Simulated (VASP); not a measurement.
Runs of VASP 6.6.1 on CoSi2. The structure is cubic, space group Fm-3m (No. 225). The conventional cell has a = 5.313 Å, b = 5.313 Å, c = 5.313 Å, α = 90.00°, β = 90.00°, γ = 90.00°. Within 3.0 Å of Co (site symmetry m-3m) lie 8 Si at 2.30 Å. Within 3.0 Å of Si (site symmetry -43m) lie 4 Co at 2.30 Å and 6 Si at 2.66 Å. 

```tsv
level	potentials or basis	spin	cutoff (eV)	gap on the mesh (eV)	pressure (GPa)
PBE	VASP PAW PBE potentials, release 64 (Co, Si)	non-collinear, zero start, SOC	600	-	4.9
r2SCAN	VASP PAW PBE potentials, release 64 (Co, Si)	off	660	none	(a)
PBE	VASP PAW PBE potentials, release 64 (Co, Si)	off	600	none	4.9
LDA	VASP PAW LDA potentials, release 64 (Co, Si)	off	600	none	-4.1
```

Alike in all rows: cell as given; k mesh 7 × 7 × 7; smearing fermi-dirac 0.1 eV.

**Question.** Fill in the values left out.

**Answer.** (a) 0.1.

Caveats: an odd number of electrons without spin polarisation forces a metal (at least some runs); a magnetic or distorted state may lie lower (at least some runs); the cell stands under pressure (at least some runs); the PAW data sets were made with another functional, which shifts forces and pressure a little (at least some runs); the cell stands under tension (at least some runs).

A gap of «none» marks levels without a gap at the run's occupations.

Wall times with 3 atoms in the input: LDA single point, 16 s; PBE single point, 31 s; r2SCAN single point, 42 s; PBE single point with spin-orbit coupling, 2.3 min. They ran on one MPI rank of Intel Xeon 8481C. Launch command of the longest: `mpirun -np 1 vasp_ncl > vasp.out`. The times give a sense of scale, and aren't a controlled comparison. The hosts were shared, so the times are rough.
